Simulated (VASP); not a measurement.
SiGeO4, 6 atoms in the cell. Symmetry: F-43m, No. 216, cubic system. Conventional cell: a = 7.634 Å, b = 7.634 Å, c = 7.634 Å, α = 90.00°, β = 90.00°, γ = 90.00°. Si (site symmetry -43m) has 4 O at 1.26 Å within 1.7 Å. Within 2.7 Å of Ge (site symmetry -43m) lie 4 O at 2.05 Å. Within 1.7 Å of O (site symmetry 3m) lie 1 Si at 1.26 Å. The cell was generated, and may not be a known phase.

- Program: VASP 6.6.1
- Task: relaxation of cell and atoms
- Functional: PBE
- Potentials or basis: VASP PAW PBE potentials, release 64 (Si, Ge_d, O)
- Cutoff: 800 eV
- k mesh: 4 × 4 × 4
- Occupations: gaussian, width 0.1 eV
- Spin: no spin polarisation
- Dipole correction: no
- Second try: crashed
- Further INCAR settings: ALGO = All; EDIFF = 1e-07; IBRION = 2; EDIFFG = -0.04; NSW = 90; ISIF = 3

Potentials or basis: VASP PAW PBE potentials, release 64 (Si, Ge_d, O).

Command:

```sh
$ cat potpaw_PBE.64/Si/POTCAR potpaw_PBE.64/Ge_d/POTCAR potpaw_PBE.64/O/POTCAR > POTCAR
$ mpirun -np 4 vasp_std > vasp.out
```

Hardware: 4 MPI ranks on Intel(R) Xeon(R) Platinum 8259CL CPU @ 2.50GHz (Skylake/Cascade Lake) (shared host).

Q: How long does it take, and how much memory?

A: Run time: 2.2 h on 4 MPI ranks on Intel(R) Xeon(R) Platinum 8259CL CPU @ 2.50GHz (Skylake/Cascade Lake), with other jobs on the host, peak memory 0.42 GiB a rank. Counts: scf iterations 2070, k points 8, ion steps 32.
